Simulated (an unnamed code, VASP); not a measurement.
# HgTe: VASP beside the unnamed code

```
Hg Te
1.0
     4.52339    0.00000    0.00000
    -2.26169    3.91737    0.00000
     0.00000    0.00000   10.25300
Hg Te
3 3
Direct
  0.34860 0.34860 0.00000
  0.00000 0.65140 0.66667
  0.65140 0.00000 0.33333
  0.45631 0.45631 0.50000
  0.00000 0.54369 0.16667
  0.54369 0.00000 0.83333
```

Alike in both runs: task single point; functional PBEsol; k mesh 12 × 12 × 4; occupations gaussian, width 0.02 eV; no spin polarisation.

|  | VASP | unnamed code |
| --- | --- | --- |
| version | VASP 6.6.1 | unnamed code |
| potentials or method | VASP PAW PBE potentials, release 64 (Hg, Te), cutoff 520 eV | scalar-relativistic, plane waves, PAW |
| valence electrons in the cell | 54 | 108 |

The unnamed code gave:

| Property | Result |
| --- | --- |
| gap on the k mesh at the Fermi level (eV) | 0.40 |
| least direct gap on the mesh (eV) | 0.60 |
| pressure (GPa) | -0.9 |
| traceless stress, the component that is largest in VASP (GPa) | -0.14 |
| rms of the force components (eV/Å) | 0.051 |

Task: Estimate VASP's values.

Result: gap on the k mesh at the Fermi level (eV): 0.39; least direct gap on the mesh (eV): 0.59; pressure (GPa): -0.7; traceless stress, the component that is largest in VASP (GPa): -0.13; rms of the force components (eV/Å): 0.040.

VASP's potentials were made for PBE, not for PBEsol. Atom by atom the forces differ by 0.013 eV/Å (rms over components). VASP's potentials hold 54 valence electrons a cell and the unnamed code's 108, so a difference there can come from the potentials and not from the codes.

Neither program's run includes spin-orbit coupling.

Time and hardware:

|  | VASP | unnamed code |
| --- | --- | --- |
| wall time | not given | 6.4 min |
| run on | 1 core | 1 thread |
| processor | AMD EPYC 7R13 | Intel Xeon Platinum 8259CL (Skylake/Cascade Lake) |
| launch command | `mpirun -np 1 vasp_std > vasp.out` | `dft run input.yaml --threads 1 --pin off --max-ram 2560MiB --backend cpu --events-out ev --progress --plain --runs-dir out` |

Each run was timed once on a shared host, so it is rough. A time includes anything else that the run computed. The unnamed code was a development build. These times show the scale of the cost.
